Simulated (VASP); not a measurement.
Wanted: the native input for a VASP 6.6.1 run.

```yaml
Task: single point
Functional: PBE
Potentials_or_basis: VASP PAW PBE potentials, release 64 (Ti_sv, Al)
Cutoff: 520 eV
k_mesh: 14 × 8 × 1
Occupations: methfessel-paxton, width 0.1 eV
Spin: no spin polarisation
Dipole_correction: yes
Further_INCAR_settings: LREAL = Auto; ALGO = Normal; EDIFF = 1e-07; NBANDS = 74
```

The structure of TiAl lies in POSCAR:

```
TiAl
1.0
    2.8207921265      0.0000000000      0.0000000000
    0.0000000000      4.9600580327      0.0000000000
    0.0000000000      0.0000000000     30.2415943910
Ti Al
8 8
Direct
    0.0000000000     -0.0094731140      0.2340787024
    0.0000000000      0.6735434934      0.3086160766
    0.0000000000      0.3508146324      0.3845939137
    0.0000000000      0.0328037151      0.4618531590
    0.0000000000      0.7032462706      0.5381458634
    0.0000000000      0.3852346677      0.6154055714
    0.0000000000      0.0625098609      0.6913824845
    0.0000000000      0.7455225485      0.7659209242
    0.5000000000      0.4881582112      0.2297051191
    0.5000000000      0.1733510255      0.3079381541
    0.5000000000      0.8513603829      0.3851202145
    0.5000000000      0.5304791667      0.4614449401
    0.5000000000      0.2055707516      0.5385540692
    0.5000000000      0.8846905268      0.6148791431
    0.5000000000      0.5626978106      0.6920608529
    0.5000000000      0.2478960502      0.7702941494
```

The input as run:

INCAR

```
PREC = Accurate
ENCUT = 520
EDIFF = 1E-7
ISMEAR = 1
SIGMA = 0.1
LREAL = Auto
LASPH = True
NELM = 100
ALGO = Normal
ISIF = 2
LWAVE = False
LCHARG = True
LDIPOL = True
IDIPOL = 3
DIPOL = 0.5 0.5 0.500
GGA = PE
LELF = True
LVHAR = True
LVACPOTAV = True
NBANDS = 74
```

KPOINTS

```
Automatic mesh
0
Gamma
  14 8 1
```

Potentials or basis: VASP PAW PBE potentials, release 64 (Ti_sv, Al).

Run with:

```console
$ cat potpaw_PBE.64/Ti_sv/POTCAR potpaw_PBE.64/Al/POTCAR > POTCAR
$ mpirun -np 1 vasp_std > vasp.out
```

It gave:

```yaml
Largest_force: 0.009 eV/Å
Band_gap_on_the_k_mesh: zero (bands 60 and 61 overlap by 0.54 eV)
```

Wall time 54 min on 1 thread of AMD EPYC 9R45 96-Core Processor (Zen 5) (shared host), peak memory 0.96 GiB.
